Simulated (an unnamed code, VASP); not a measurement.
**One calculation of SnGe5, two programs**

```
CELL_PARAMETERS angstrom
0.00000 3.99975 3.99975
3.99975 0.00000 3.99975
3.99975 3.99975 0.00000
ATOMIC_POSITIONS crystal
Sn 0.00000 0.00000 0.00000
Ge 0.75000 0.75000 0.75000
Ge 0.37559 0.37559 0.87324
Ge 0.37559 0.87324 0.37559
Ge 0.37559 0.37559 0.37559
Ge 0.87324 0.37559 0.37559
```

Change from the starting cell: species swapped into the ErCu5 type (F-43m, No. 216).

Alike in both runs: functional PBE; k mesh 4 × 4 × 4; occupations gaussian, width 0.1 eV; no spin polarisation.

The unnamed code relaxed the structure, and its values are those at the end. VASP's run is a single point on that final structure, the one shown.

|  | VASP | unnamed code |
| --- | --- | --- |
| version | VASP 6.6.1 | unnamed code |
| potentials or method | VASP PAW PBE potentials, release 64 (Sn_d, Ge_d) | scalar-relativistic, plane waves, PAW |
| plane-wave cutoff (eV) | 520 | 420 |
| valence electrons in the cell | 84 | 84 |

|  | VASP | unnamed code | unnamed code less VASP |
| --- | --- | --- | --- |
| gap on the k mesh at the Fermi level (eV) | none | none | - |
| pressure (GPa) | -0.2 | -0.2 | +0.01 |
| rms of the force components (eV/Å) | 0.014 | 0.014 | -0.0001 |

A gap of «none» marks a metal or a gap that the smearing closes.

Run times:

|  | unnamed code | VASP |
| --- | --- | --- |
| wall time | 16 s | not given |
| run on | 1 thread | 1 core |
| processor | Intel Xeon Platinum 8259CL (Skylake/Cascade Lake) | AMD EPYC 9R45 (Zen 5) |
| launch command | `dft run input.yaml --threads 1 --pin off --max-ram 2560MiB --backend cpu --events-out ev --progress --plain --runs-dir out` | `mpirun -np 1 vasp_std > vasp.out` |

Each run was timed once on a host shared with other jobs, which can slow it. The unnamed code's time covers its whole relaxation, of 4 steps. The unnamed code was a development build. These times show the scale of the cost.
